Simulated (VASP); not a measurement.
A run of VASP 6.6.1 is set up as follows.

The input POSCAR:

```
BN
1.0
    2.5439665234      0.0000000000      0.0000000000
   -1.2719832617      2.2031396356      0.0000000000
    0.0000000000      0.0000000000      4.2708611086
B N
2 2
Direct
    0.6666666667      0.3333333333      0.9997995909
    0.3333333333      0.6666666667      0.4997995909
    0.6666666667      0.3333333333      0.6252004091
    0.3333333333      0.6666666667      0.1252004091
```

File INCAR.step1:

```
SYSTEM = BN
PREC = Accurate
ENCUT = 1460
ISMEAR = 0
SIGMA = 0.05
LREAL = .FALSE.
LASPH = .TRUE.
NELM = 120
NBANDS = 16
GGA = PE
ALGO = Normal
EDIFF = 1E-5
LWAVE = .TRUE.
LCHARG = .FALSE.
GGA_COMPAT = .FALSE.
```

The input INCAR.step2:

```
SYSTEM = BN
PREC = Accurate
ENCUT = 1460
EDIFF = 1E-6
ISMEAR = 0
SIGMA = 0.05
LREAL = .FALSE.
LASPH = .TRUE.
NELM = 120
ALGO = Normal
ISIF = 2
LWAVE = .FALSE.
LCHARG = .FALSE.
METAGGA = R2SCAN
LMIXTAU = .TRUE.
NBANDS = 16
ISTART = 1
GGA_COMPAT = .FALSE.
```

KPOINTS

```
regular mesh
0
G
  12 12 6
  0 0 0
```

Potentials or basis: VASP PAW PBE potentials, release 64 (B_h, N_h).

The run is started by

```bash
$ cat potpaw_PBE.64/B_h/POTCAR potpaw_PBE.64/N_h/POTCAR > POTCAR
$ cp INCAR.step1 INCAR
$ mpirun -np 1 vasp_std > vasp.out
$ cp INCAR.step2 INCAR
$ mpirun -np 1 vasp_std > vasp.out
```

Question: What does it give for the band gap on the k mesh?

Answer: 5.70 eV (least direct gap 8.72 eV).

Question: Estimate the largest force.

Answer: 0.036 eV/Å.

Stress tensor (GPa, compression positive):
```
 -1.35   0.00   0.00
  0.00  -1.35   0.00
  0.00   0.00 -15.62
```

Caveat: the cell differs from its parent crystal (strain +0.000 along x and y, +0.015 along z); the stress differs along the axes, from -16 to -1 GPa; the PAW data sets were made with another functional, which shifts forces and pressure a little. A k mesh can miss the band edges.

The r2SCAN single point behind this (4 atoms in its input) took 3.5 min (wall time) on one MPI rank of Intel Xeon Platinum 8488C (Sapphire Rapids). The host was shared with other jobs.
